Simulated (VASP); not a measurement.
## TiO2: single point with r2SCAN

Crystal: TiO2.

```
Ti O
1.0
     4.51500    0.00000    0.00000
     0.00000    5.49700    0.00000
     0.00000    0.00000    4.93900
Ti O
4 8
Direct
  0.00000 0.17100 0.25000
  0.50000 0.32900 0.75000
  0.00000 0.82900 0.75000
  0.50000 0.67100 0.25000
  0.28600 0.37600 0.41200
  0.21400 0.12400 0.91200
  0.78600 0.12400 0.58800
  0.71400 0.37600 0.08800
  0.71400 0.62400 0.58800
  0.78600 0.87600 0.08800
  0.21400 0.87600 0.41200
  0.28600 0.62400 0.91200
```

| Quantity | Value |
| --- | --- |
| Program | VASP 6.6.1 |
| Task | single point |
| Functional | r2SCAN |
| Potentials or basis | VASP PAW PBE potentials, release 64 (Ti_sv, O) |
| Cutoff | 520 eV |
| k mesh | 4 × 4 × 4 |
| Occupations | gaussian, width 0.1 eV |
| Spin | collinear spin |
| Starting moments | [1.0, 1.0, 1.0, 1.0, 0.0, 0.0, 0.0, 0.0, 0.0, 0.0, 0.0, 0.0] μB |

```yaml
Pressure: 2.8 GPa
Largest_force: 0.704 eV/Å
Band_gap_on_the_k_mesh: 2.84 eV
Net_moment: 0.00 μB per cell
Valence_electrons_inside_the_program's_atomic_spheres: Ti 10.19; O 5.11
```

Forces on the atoms (eV/Å):
```
Ti   0.000 -0.021  0.000
Ti   0.000  0.021  0.000
Ti   0.000  0.021  0.000
Ti   0.000 -0.021  0.000
O   -0.691 -0.024  0.132
O    0.691  0.024  0.132
O   -0.691  0.024 -0.132
O    0.691 -0.024 -0.132
O    0.691  0.024 -0.132
O   -0.691 -0.024 -0.132
O    0.691 -0.024  0.132
O   -0.691  0.024  0.132
```

Stress tensor (GPa, compression positive):
```
5.47 0.00 0.00
0.00 1.18 0.00
0.00 0.00 1.68
```

Levels at points of the mesh, in eV from the valence-band top:
Spin up:
```tsv
k point	band 45	band 46	band 47	band 48	band 49	band 50	band 51	band 52
(0.00, 0.00, 0.00)	-0.90	-0.53	-0.05	0.00	2.84	2.97	3.01	3.04
(0.50, 0.00, 0.00)	-0.67	-0.67	-0.42	-0.42	3.16	3.16	3.52	3.52
(0.00, 0.50, 0.00)	-1.30	-1.30	-0.23	-0.23	3.01	3.01	3.45	3.45
(0.50, 0.50, 0.00)	-0.55	-0.55	-0.43	-0.43	3.15	3.15	3.15	3.15
(0.00, 0.00, 0.50)	-0.53	-0.53	-0.34	-0.34	2.91	2.91	3.24	3.24
(0.50, 0.00, 0.50)	-0.74	-0.74	-0.74	-0.74	3.23	3.23	3.23	3.23
(0.00, 0.50, 0.50)	-0.56	-0.56	-0.56	-0.56	3.09	3.09	3.09	3.09
(0.50, 0.50, 0.50)	-1.05	-1.05	-1.05	-1.05	3.33	3.33	3.33	3.33
```
Spin down:
| k point | band 45 | band 46 | band 47 | band 48 | band 49 | band 50 | band 51 | band 52 |
| --- | --- | --- | --- | --- | --- | --- | --- | --- |
| (0.00, 0.00, 0.00) | -0.90 | -0.53 | -0.05 | 0.00 | 2.84 | 2.97 | 3.01 | 3.04 |
| (0.50, 0.00, 0.00) | -0.67 | -0.67 | -0.42 | -0.42 | 3.16 | 3.16 | 3.52 | 3.52 |
| (0.00, 0.50, 0.00) | -1.30 | -1.30 | -0.23 | -0.23 | 3.01 | 3.01 | 3.45 | 3.45 |
| (0.50, 0.50, 0.00) | -0.55 | -0.55 | -0.43 | -0.43 | 3.15 | 3.15 | 3.15 | 3.15 |
| (0.00, 0.00, 0.50) | -0.53 | -0.53 | -0.34 | -0.34 | 2.91 | 2.91 | 3.24 | 3.24 |
| (0.50, 0.00, 0.50) | -0.74 | -0.74 | -0.74 | -0.74 | 3.23 | 3.23 | 3.23 | 3.23 |
| (0.00, 0.50, 0.50) | -0.56 | -0.56 | -0.56 | -0.56 | 3.09 | 3.09 | 3.09 | 3.09 |
| (0.50, 0.50, 0.50) | -1.05 | -1.05 | -1.05 | -1.05 | 3.33 | 3.33 | 3.33 | 3.33 |

It took 6.5 min on 4 MPI ranks on Intel(R) Xeon(R) Platinum 8259CL CPU @ 2.50GHz (Skylake/Cascade Lake), on a shared host, peak memory 0.48 GiB a rank.

Caveat: the PAW data sets were made with another functional, which shifts forces and pressure a little. r2SCAN opens gaps a little over a GGA but as a rule still falls short of measured ones.
